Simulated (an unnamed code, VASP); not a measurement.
MnSb: VASP beside the unnamed code

Contents of INCAR:

```
PREC = Accurate
ENCUT = 520
EDIFF = 1E-8
ISMEAR = -1
SIGMA = 0.03
LREAL = F
LASPH = T
NELM = 150
ALGO = Normal
ISIF = 2
LWAVE = F
LCHARG = F
ISPIN = 2
MAGMOM = 4 0
LORBIT = 11
LMAXMIX = 4
GGA = PE
LEFG = T
NBANDS = 20
```

File KPOINTS:

```
regular mesh
0
Gamma
  11 11 11
```

File POSCAR:

```
MnSb
1.0
    0.0000000000      2.7858175354      2.7858175354
    2.7858175354      0.0000000000      2.7858175354
    2.7858175354      2.7858175354      0.0000000000
Mn Sb
1 1
Direct
    0.0000000000      0.0000000000      0.0000000000
    0.5000000000      0.5000000000      0.5000000000
```

Input for the unnamed code:

```yaml
crystal:
  lattice:
    - [0.0, 2.7858175354, 2.7858175354]
    - [2.7858175354, 0.0, 2.7858175354]
    - [2.7858175354, 2.7858175354, 0.0]
  atoms:
    - { symbol: Mn, position: [0.0, 0.0, 0.0], spin: 4.0 }
    - { symbol: Sb, position: [0.5, 0.5, 0.5] }
magnetization:
  spin_polarized: true
kpoints:
  mp_grid: { grid: [11, 11, 11] }
  band_path:
    path:
      - [0.0, 0.0, 0.0]
      - [0.5, 0.0, 0.5]
      - [0.625, 0.25, 0.625]
      - [0.375, 0.375, 0.75]
      - [0.0, 0.0, 0.0]
      - [0.5, 0.5, 0.5]
      - [0.5, 0.25, 0.75]
      - [0.5, 0.0, 0.5]
    npoints: 8
scf:
  occupations: { method: fermi_dirac, width: 0.03 }
hamiltonian:
  xc: pbe
  pseudopotentials: { kind: all_electron, datasets: crystal }
output:
  forces: true
  stress: true
  eigenvalues: true
  efg: { contact_densities: true }
```

Alike in both runs: task electric field gradients; functional PBE; k mesh 11 × 11 × 11; occupations fermi-dirac, width 0.03 eV; collinear spin.

|  | VASP | unnamed code |
| --- | --- | --- |
| version | VASP 6.6.1 | unnamed code |
| potentials or method | VASP PAW PBE potentials, release 64 (Mn_pv, Sb), cutoff 520 eV | all-electron PAW with datasets made for the crystal, scalar-relativistic |

VASP gave:

| Item | Value |
| --- | --- |
| pressure (GPa) | 0.0 |
| net moment per atom (μB) | 1.89 |
| size of the moment on the site where the two differ most (μB) | 3.72 |

**Question.** Which values does the unnamed code return?

**Answer.** Pressure (GPa): 0.1; net moment per atom (μB): 1.89; size of the moment on the site where the two differ most (μB): 3.76.

Site moments also hang on the region over which each program counts them. The unnamed code ran all-electron here, and VASP with PAW potentials.

Spin-orbit coupling is off throughout.

Cost of the runs:

|  | VASP | unnamed code |
| --- | --- | --- |
| wall time | not given | 36 s |
| run on | 1 core | 1 thread |
| processor | AMD EPYC 9R45 (Zen 5) | Arm Neoverse V2 |
| launch command | `mpirun -np 1 vasp_std > vasp.out` | `dft run input.yaml --threads 1 --pin off --max-ram 3072MiB --backend cpu --events-out ev --progress --plain --runs-dir out` |

Each run was timed once on a shared host, so it is rough. A run may also have computed things that aren't shown. The unnamed code was a development build.
